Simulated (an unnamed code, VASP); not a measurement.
**H: VASP beside the unnamed code**

The input INCAR:

```
ALGO = Normal ; EDIFF = 1E-6
ENCUT = 520 ; GGA = PE
ISIF = 2 ; ISMEAR = 0
ISPIN = 2 ; LASPH = True
LCHARG = False ; LORBIT = 11
LREAL = False ; LWAVE = False
MAGMOM = 1.05 1.05 ; NBANDS = 12
NELM = 150 ; PREC = Accurate
SIGMA = 0.05
```

File KPOINTS:

```
k-points
0
Gamma
  6 6 6
```

The input POSCAR:

```
H
1.0
    5.4326000000      0.0000000000      0.0000000000
   -2.7163000000      4.7047696086      0.0000000000
    0.0000000000      0.0000000000      4.1379000000
H
2
Direct
    0.3333333333      0.6666666667      0.2500000000
    0.6666666667      0.3333333333      0.7500000000
```

Input for the unnamed code:

```yaml
crystal:
  lattice:
    - [5.4326, 0.0, 0.0]
    - [-2.7163, 4.7047696086, 0.0]
    - [0.0, 0.0, 4.1379]
  atoms:
    - { symbol: H, position: [0.3333333333, 0.6666666667, 0.25], spin: 1.05 }
    - { symbol: H, position: [0.6666666667, 0.3333333333, 0.75], spin: 1.05 }
basis:
  ecutwfc: 520.0
kpoints:
  mp_grid: { grid: [6, 6, 6] }
hamiltonian:
  xc: pbe
scf:
  occupations: { method: gaussian, width: 0.05 }
output:
  forces: true
  stress: true
  eigenvalues: true
  populations: true
magnetization:
  spin_polarized: true
```

Alike in both runs: task single point; functional PBE; k mesh 6 × 6 × 6; occupations gaussian, width 0.05 eV; collinear spin.

```csv
,VASP,unnamed code
version,VASP 6.6.1,unnamed code
potentials or method,"VASP PAW PBE potentials, release 64 (H)","scalar-relativistic, plane waves, PAW"
plane-wave cutoff (eV),520,520
valence electrons in the cell,2,2
```

|  | VASP | unnamed code | unnamed code less VASP |
| --- | --- | --- | --- |
| gap on the k mesh at the Fermi level (eV) | 6.73 | 6.73 | +0.001 |
| least direct gap on the mesh (eV) | 7.24 | 7.24 | +0.001 |
| pressure (GPa) | 0.0 | 0.1 | +0.03 |
| net moment per atom (μB) | 1.00 | 1.00 | 0.000 |
| size of the moment on the site where the two differ most (μB) | 0.38 | 0.95 | +0.567 |

Site moments also hang on the region over which each program counts them. The unnamed code's warnings: nearly empty spin channel levels not settled, published levels not confirmed.

Run times:

|  | VASP | unnamed code |
| --- | --- | --- |
| wall time | not given | 16 s |
| run on | 1 core | 1 thread |
| processor | Intel Xeon 6975P-C (Granite Rapids) | Arm Neoverse V1 |
| launch command | `mpirun -np 1 vasp_std > vasp.out` | `dft run input.yaml --threads 1 --pin off --max-ram 2048MiB --backend cpu --events-out ev --progress --plain --runs-dir out` |

Each run was timed once on a host shared with other jobs, which can slow it. A time includes anything else that the run computed. The unnamed code was a development build.
